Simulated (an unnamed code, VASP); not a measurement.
**Two plane-wave programs on BP**

```
B P
1.0
     0.00000    2.26900    2.26900
     2.26900    0.00000    2.26900
     2.26900    2.26900    0.00000
B P
1 1
Direct
  0.00809 0.02019 0.96924
  0.24718 0.24295 0.26074
```

Alike in both runs: task single point; functional PBE; k mesh 5 × 5 × 5; no spin polarisation.

```csv
,VASP,unnamed code
version,VASP 6.6.1,unnamed code
potentials or method,"VASP PAW PBE potentials, release 64 (B, P), cutoff 500 eV","plane waves, PAW"
occupations,"gaussian, width 0.01 eV",fixed
valence electrons in the cell,8,8
```

|  | VASP | unnamed code | unnamed code less VASP |
| --- | --- | --- | --- |
| rms of the force components (eV/Å) | 1.467 | 1.473 | +0.0057 |

Atom by atom the forces differ by 0.006 eV/Å (rms over components).

The k mesh is coarse, so the values compare programs but aren't converged.
